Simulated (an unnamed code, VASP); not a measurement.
## B: VASP beside the unnamed code

File INCAR:

```
PREC = Accurate
ENCUT = 600
EDIFF = 1E-7
ISMEAR = 0
SIGMA = 0.1
LREAL = False
LASPH = True
NELM = 60
ALGO = Fast
ISIF = 3
LWAVE = False
LCHARG = False
GGA = PE
IBRION = 2
NSW = 100
EDIFFG = -0.01
```

Contents of KPOINTS:

```
Automatic mesh
0
Gamma
  34 34 34
```

File POSCAR:

```
B
1.0
   -0.9246168239      1.4022290137      2.5777504412
    0.9246168239     -1.4022290137      2.5777504412
    0.9246168239      1.4022290137     -2.5777504412
B
2
Direct
    0.6670057430      0.1670057430      0.5000000000
    0.3329942570      0.8329942570      0.5000000000
```

Input for the unnamed code:

```yaml
crystal:
  lattice:
    - [-0.9246168239, 1.4022290137, 2.5777504412]
    - [0.9246168239, -1.4022290137, 2.5777504412]
    - [0.9246168239, 1.4022290137, -2.5777504412]
  atoms:
    - { symbol: B, position: [0.667005743, 0.167005743, 0.5] }
    - { symbol: B, position: [0.332994257, 0.832994257, 0.5] }
basis:
  ecutwfc: 420
kpoints:
  mp_grid: { grid: [34, 34, 34] }
hamiltonian:
  xc: pbe
scf:
  occupations: { method: gaussian, width: 0.1 }
output:
  forces: true
  stress: true
  eigenvalues: true
  write_density: true
  write_potential: true
  elf: true
  volumetric_format: npy
relax:
  adjacent_minimum: "off"
  f_tol: 0.01
  max_steps: 80
  cell: { stress_tol: 0.05 }
```

Alike in both runs: task relaxation of cell and atoms; functional PBE; k mesh 34 × 34 × 34; occupations gaussian, width 0.1 eV; no spin polarisation.

|  | VASP | unnamed code |
| --- | --- | --- |
| version | VASP 6.6.1 | unnamed code |
| potentials or method | VASP PAW PBE potentials, release 64 (B) | scalar-relativistic, plane waves, PAW |
| plane-wave cutoff (eV) | 600 | 420 |
| valence electrons in the cell | 6 | 6 |

The unnamed code gave:

* gap on the k mesh at the Fermi level, each at its own relaxed structure (eV): none
* relaxed volume (Å³/atom): 6.70
* relaxed length of the cell vector where the two differ most in proportion (Å): 3.076

Task: What did VASP give for the same quantities?

Result: gap on the k mesh at the Fermi level, each at its own relaxed structure (eV): none; relaxed volume (Å³/atom): 6.70; relaxed length of the cell vector where the two differ most in proportion (Å): 3.075.

A gap of «none» marks a metal or a gap that the smearing closes.

Time and hardware:

- unnamed code: 255 s of wall time on 1 thread of an Intel Xeon at 2.7 GHz, started by `dft run input.yaml --threads 1 --pin off --max-ram 2560MiB --backend cpu --events-out ev --progress --plain --runs-dir out`.

Each run was timed once on a shared host, so it is rough. The unnamed code's time covers its whole relaxation, of 7 steps. The unnamed code was a development build.
